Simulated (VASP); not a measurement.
The system is SbP.

```
Sb P
1.0
     0.00000    2.93129    2.93129
     2.93129    0.00000    2.93129
     2.93129    2.93129    0.00000
Sb P
1 1
Direct
  0.00000 0.00000 0.00000
  0.75000 0.75000 0.75000
```

| Quantity | Value |
| --- | --- |
| Program | VASP 6.6.1 |
| Task | relaxation of cell and atoms |
| Functional | r2SCAN |
| Potentials or basis | VASP PAW PBE potentials, release 64 (Sb, P) |
| Cutoff | 600 eV |
| k mesh | 6 × 6 × 6 |
| Occupations | gaussian, width 0.1 eV |
| Spin | no spin polarisation |

At the start: pressure 14.1 GPa; volume 25.19 Å³/atom.

Q: Where does the relaxation end?

A: Over 3 steps the energy falls by 234.8 meV/atom and the volume is 31.30 Å³/atom (+24.3 %); space group F-43m (No. 216, to 0.1 Å) before and after.

Step by step:
```
step  energy change (eV)  largest force (eV/Å)  pressure (GPa)  volume (Å³)
   1              0.0000                0.0000           14.09        50.37
   2             -0.4021                0.0000           -3.45        68.31
   3             -0.4697                0.0000           -0.10        62.60
```

Final structure:
```
CELL_PARAMETERS angstrom
0.00000 3.15146 3.15146
3.15146 0.00000 3.15146
3.15146 3.15146 0.00000
ATOMIC_POSITIONS crystal
Sb 0.00000 0.00000 0.00000
P 0.75000 0.75000 0.75000
```

Caveat: the volume moved by over 15 % at a fixed basis, so the end points are rough; the PAW data sets were made with another functional, which shifts forces and pressure a little.

Timing: the r2SCAN cell relaxation behind this (2 atoms in its input) took 4.4 min on one MPI rank of Intel Xeon 8259CL. Command: `mpirun -np 1 vasp_std > vasp.out`. The host was shared, so the time is rough.
